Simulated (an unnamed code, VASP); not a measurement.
## Two plane-wave programs on SnO2

```
CELL_PARAMETERS angstrom
4.72013 0.00000 0.00000
0.00000 4.72063 0.00000
0.00000 0.00000 3.18882
ATOMIC_POSITIONS crystal
Sn 0.49783 0.49750 0.50000
Sn 0.00217 0.99749 0.00000
O 0.32483 0.28862 0.00000
O 0.84086 0.22998 0.50000
O 0.17515 0.78860 0.50000
O 0.65912 0.73000 0.00000
```

Change from the starting cell: mode 4 frozen in at +0.179 Å and mode 7 at -0.058 Å (largest displacements).

Alike in both runs: task single point; functional LDA; k mesh 6 × 6 × 8; occupations gaussian, width 0.05 eV; no spin polarisation.

```csv
,VASP,unnamed code
version,VASP 6.6.1,unnamed code
potentials or method,"VASP PAW LDA potentials, release 64 (Sn_d, O), cutoff 520 eV","scalar-relativistic, plane waves, PAW"
valence electrons in the cell,52,52
```

```tsv
	VASP	unnamed code	unnamed code less VASP
gap on the k mesh at the Fermi level (eV)	1.40	1.38	-0.021
least direct gap on the mesh (eV)	1.41	1.39	-0.018
pressure (GPa)	-0.3	-1.6	-1.35
traceless stress, the component that is largest in VASP (GPa)	-1.26	-1.11	+0.149
rms of the force components (eV/Å)	0.196	0.199	+0.0030
```

LDA's correlation is that of Perdew and Zunger in VASP and of Perdew and Wang (1992) in the unnamed code. Atom by atom the forces differ by 0.014 eV/Å (rms over components). The unnamed code's warnings: structure snapped to symmetry.

Cost of the runs:

- unnamed code: 11 s of wall time on 2 threads of an Intel Xeon Platinum 8375C (Ice Lake), started by `dft run input.yaml --threads 2 --pin off --max-ram 4096MiB --backend cpu --events-out ev --progress --plain --runs-dir out`.

Each run was timed once on a host shared with other jobs, which can slow it. A time includes anything else that the run computed. The unnamed code was a development build. These times show the scale of the cost.
